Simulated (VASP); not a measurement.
**SrHf2O5: single point with PBE**

SrHf2O5:

```
Sr Hf O
1.0
     5.58299    0.00000    0.00000
     0.00000    5.58299    0.00000
     0.00000    0.00000    3.72544
Sr Hf O
1 2 5
Direct
  0.00000 0.00000 0.00000
  0.50000 0.00000 0.50000
  0.00000 0.50000 0.50000
  0.71750 0.71750 0.00000
  0.28250 0.71750 0.00000
  0.71750 0.28250 0.00000
  0.00000 0.00000 0.50000
  0.28250 0.28250 0.00000
```

The cell was generated, and may not be a known phase.

```yaml
Program: VASP 6.6.1
Task: single point
Functional: PBE
Potentials_or_basis: VASP PAW PBE potentials, release 64 (Sr_sv, Hf_pv, O)
Cutoff: 600 eV
k_mesh: 2 × 2 × 4
Occupations: gaussian, width 0.15 eV
Spin: no spin polarisation
Dipole_correction: no
Further_INCAR_settings: ALGO = Normal; EDIFF = 1e-06; NBANDS = 40
```

```yaml
Pressure: 1.0 GPa
Largest_force: 0.136 eV/Å
Band_gap_on_the_k_mesh: zero (bands 30 and 31 overlap by 0.44 eV)
```

Forces on the atoms (eV/Å):
```
Sr   0.000  0.000  0.000
Hf   0.000  0.000  0.000
Hf   0.000  0.000  0.000
O   -0.096 -0.096  0.000
O    0.096 -0.096  0.000
O   -0.096  0.096  0.000
O    0.000  0.000  0.000
O    0.096  0.096  0.000
```

Stress tensor (GPa, compression positive):
```
0.11 0.00 0.00
0.00 0.11 0.00
0.00 0.00 2.77
```

Levels at points of the mesh, in eV from the Fermi level:
| k point | band 28 | band 29 | band 30 | band 31 | band 32 | band 33 |
| --- | --- | --- | --- | --- | --- | --- |
| (0.00, 0.00, 0.00) | -1.07 | -0.65 | -0.65 | -0.33 | -0.17 | 0.44 |
| (0.50, 0.00, 0.00) | -1.54 | -0.08 | -0.03 | 0.20 | 0.57 | 0.97 |
| (0.50, 0.50, 0.00) | -1.40 | -1.40 | 0.12 | 0.12 | 0.97 | 1.07 |
| (0.00, 0.00, 0.50) | -1.00 | -0.70 | -0.70 | 0.01 | 0.80 | 0.92 |
| (0.50, 0.00, 0.50) | -2.06 | -1.70 | -0.04 | 0.47 | 1.20 | 1.40 |
| (0.50, 0.50, 0.50) | -1.83 | -0.85 | -0.85 | 1.32 | 1.32 | 1.34 |

It took 79 s on 1 thread of Intel(R) Xeon(R) Processor (Emerald Rapids), on a shared host, peak memory 0.27 GiB.

Caveat: the k points lie up to 0.56 Å⁻¹ apart; spin-orbit coupling is left out, which moves the levels of the heavy elements.
